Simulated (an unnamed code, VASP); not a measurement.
One calculation of As3P13, two programs

Contents of INCAR:

```
SYSTEM = As3P13
PREC = Accurate
ENCUT = 510
EDIFF = 1E-6
ISMEAR = 0
SIGMA = 0.1
LREAL = Auto
LASPH = .TRUE.
NELM = 120
ALGO = Normal
ISIF = 2
LWAVE = .FALSE.
LCHARG = .TRUE.
GGA = PE
IVDW = 12
LELF = .TRUE.
LVHAR = .TRUE.
NBANDS = 69
GGA_COMPAT = .FALSE.
```

KPOINTS

```
regular mesh
0
G
  2 2 2
  0 0 0
```

POSCAR

```
As3P13
1.0
    1.6961994671      5.1580693046      4.2133558785
    1.6981002070      5.1816427652     -4.2422073668
   -5.0839774969      5.1670093327     -0.0129584644
As P
3 13
Direct
    0.1126635722      0.0545506337      0.0686593829
    0.8751120252      0.7958981090      0.5577311052
    0.4374653310      0.9938978594      0.7959897694
    0.6140464514      0.5374046536      0.0493360547
    0.3621542905      0.3056508326      0.5431961289
    0.5758920990      0.0085266629      0.1982079179
    0.0828585546      0.5103822457      0.1950134177
    0.3320883355      0.7556396969      0.6929365255
    0.8304408248      0.2583629191      0.6983735619
    0.1318685975      0.2114163378      0.4483479625
    0.6305201190      0.7073037324      0.4428046191
    0.8774656412      0.9597917899      0.9509338137
    0.3819460177      0.4577446187      0.9431438794
    0.6555503254      0.2444759332      0.2998598574
    0.1844471668      0.7235232200      0.3019689894
    0.9154806482      0.4754307550      0.8134970146
```

Input for the unnamed code:

```yaml
crystal:
  lattice:
    - [1.6961994671, 5.1580693046, 4.2133558785]
    - [1.698100207, 5.1816427652, -4.2422073668]
    - [-5.0839774969, 5.1670093327, -0.0129584644]
  atoms:
    - { symbol: As, position: [0.1126635722, 0.0545506337, 0.0686593829] }
    - { symbol: P, position: [0.6140464514, 0.5374046536, 0.0493360547] }
    - { symbol: As, position: [0.8751120252, 0.795898109, 0.5577311052] }
    - { symbol: P, position: [0.3621542905, 0.3056508326, 0.5431961289] }
    - { symbol: P, position: [0.575892099, 0.0085266629, 0.1982079179] }
    - { symbol: P, position: [0.0828585546, 0.5103822457, 0.1950134177] }
    - { symbol: P, position: [0.3320883355, 0.7556396969, 0.6929365255] }
    - { symbol: P, position: [0.8304408248, 0.2583629191, 0.6983735619] }
    - { symbol: P, position: [0.1318685975, 0.2114163378, 0.4483479625] }
    - { symbol: P, position: [0.630520119, 0.7073037324, 0.4428046191] }
    - { symbol: P, position: [0.8774656412, 0.9597917899, 0.9509338137] }
    - { symbol: P, position: [0.3819460177, 0.4577446187, 0.9431438794] }
    - { symbol: P, position: [0.6555503254, 0.2444759332, 0.2998598574] }
    - { symbol: P, position: [0.1844471668, 0.72352322, 0.3019689894] }
    - { symbol: As, position: [0.437465331, 0.9938978594, 0.7959897694] }
    - { symbol: P, position: [0.9154806482, 0.475430755, 0.8134970146] }
basis:
  ecutwfc: 420
kpoints:
  mp_grid: { grid: [2, 2, 2] }
  band_path:
    path:
      - [0.0, 0.0, 0.0]
      - [0.33333333, 0.33333333, -0.5]
      - [0.16666667, 0.16666667, -0.16666667]
    npoints: 1
hamiltonian:
  xc: pbe
  dispersion: d3bj
scf:
  occupations: { method: gaussian, width: 0.1 }
  n_extra_bands: 11
output:
  forces: true
  stress: true
  eigenvalues: true
```

Alike in both runs: task single point; functional PBE; dispersion D3(BJ); k mesh 2 × 2 × 2; occupations gaussian, width 0.1 eV; no spin polarisation.

|  | VASP | unnamed code |
| --- | --- | --- |
| version | VASP 6.6.1 | unnamed code |
| potentials or method | VASP PAW PBE potentials, release 64 (As_d, P) | scalar-relativistic, plane waves, PAW |
| plane-wave cutoff (eV) | 510 | 420 |
| valence electrons in the cell | 110 | 110 |

|  | VASP | unnamed code | unnamed code less VASP |
| --- | --- | --- | --- |
| gap on the k mesh at the Fermi level (eV) | 0.67 | 0.68 | +0.012 |
| least direct gap on the mesh (eV) | 0.67 | 0.68 | +0.012 |
| pressure (GPa) | -0.5 | -0.2 | +0.29 |
| rms of the force components (eV/Å) | 0.027 | 0.033 | +0.0063 |

The k mesh is coarse, so the values compare programs but aren't converged.

Time and hardware:

|  | unnamed code | VASP |
| --- | --- | --- |
| wall time | 2.9 s | not given |
| run on | 4 threads | 1 core |
| processor | Intel Xeon Platinum 8488C (Sapphire Rapids) | AMD EPYC 9R45 (Zen 5) |
| launch command | `dft run input.yaml --threads 4 --pin off --max-ram 10240MiB --backend cpu --events-out ev --progress --plain --runs-dir out` | `mpirun -np 1 vasp_std > vasp.out` |

Each run was timed once on a shared host, so it is rough. A run may also have computed things that aren't shown. The unnamed code was a development build. These times show the scale of the cost.
